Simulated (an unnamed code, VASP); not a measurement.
Two plane-wave programs on NbAs

POSCAR

```
NbAs
1.0
   -1.7372798033      1.7372798033      5.8786766238
    1.7372798033     -1.7372798033      5.8786766238
    1.7372798033      1.7372798033     -5.8786766238
Nb As
2 2
Direct
    0.5000000000      0.0000000000      0.5000000000
    0.7500000000      0.7500000000      0.0000000000
    0.9160000000      0.4160000000      0.5000000000
    0.1660000000      0.1660000000      0.0000000000
```

File INCAR.step1:

```
  ALGO = Normal
  EDIFF = 1E-4
  ENCUT = 520
  GGA = PE
  ISMEAR = -1
  LASPH = T
  LCHARG = F
  LREAL = F
  LWAVE = T
  NBANDS = 26
  NELM = 60
  PREC = Accurate
  SIGMA = 0.05
```

File INCAR.step2:

```
  ALGO = Normal
  EDIFF = 1E-6
  ENCUT = 520
  ISIF = 2
  ISMEAR = -1
  ISTART = 1
  LASPH = T
  LCHARG = T
  LELF = T
  LMIXTAU = T
  LREAL = F
  LVHAR = T
  LWAVE = F
  METAGGA = R2SCAN
  NBANDS = 26
  NELM = 60
  PREC = Accurate
  SIGMA = 0.05
```

The input KPOINTS:

```
k-points
0
Gamma
  11 11 11
```

The input input.yaml:

```yaml
crystal:
  lattice:
    - [-1.7372798033, 1.7372798033, 5.8786766238]
    - [1.7372798033, -1.7372798033, 5.8786766238]
    - [1.7372798033, 1.7372798033, -5.8786766238]
  atoms:
    - { symbol: Nb, position: [0.5, 0.0, 0.5] }
    - { symbol: Nb, position: [0.75, 0.75, 0.0] }
    - { symbol: As, position: [0.916, 0.416, 0.5] }
    - { symbol: As, position: [0.166, 0.166, 0.0] }
hamiltonian:
  xc: r2scan
  pseudopotentials: { kind: paw }
kpoints:
  mp_grid: { grid: [11, 11, 11] }
scf:
  occupations: { method: fermi_dirac, width: 0.05 }
output:
  forces: true
  stress: true
  eigenvalues: true
```

Alike in both runs: task single point; functional r2SCAN; k mesh 11 × 11 × 11; occupations fermi-dirac, width 0.05 eV; no spin polarisation.

|  | VASP | unnamed code |
| --- | --- | --- |
| version | VASP 6.6.1 | unnamed code |
| potentials or method | VASP PAW PBE potentials, release 64 (Nb_sv, As) | unnamed-code PAW |
| plane-wave cutoff (eV) | 520 | 500 |
| valence electrons in the cell | 36 | 56 |

|  | VASP | unnamed code | unnamed code less VASP |
| --- | --- | --- | --- |
| gap on the k mesh at the Fermi level (eV) | none | none | - |
| pressure (GPa) | -1.6 | -1.5 | +0.10 |
| traceless stress, the component that is largest in VASP (GPa) | 1.29 | 1.31 | +0.016 |
| rms of the force components (eV/Å) | 0.147 | 0.148 | +0.0003 |

VASP's potentials were made for PBE, not for r2SCAN. Atom by atom the forces differ by 0.000 eV/Å (rms over components). A gap of «none» marks a metal or a gap that the smearing closes. VASP's potentials hold 36 valence electrons a cell and the unnamed code's 56, so a difference there can come from the potentials and not from the codes.

Time and hardware:

- unnamed code: 51 s of wall time on 2 threads of an Intel Xeon at 2.5 GHz (Skylake/Cascade Lake), started by `dft run input.yaml --threads 2 --pin off --max-ram 5632MiB --backend cpu --events-out ev --progress --plain --runs-dir out`.

Each run was timed once on a host shared with other jobs, which can slow it. A run may also have computed things that aren't shown. The unnamed code was a development build. These times show the scale of the cost.
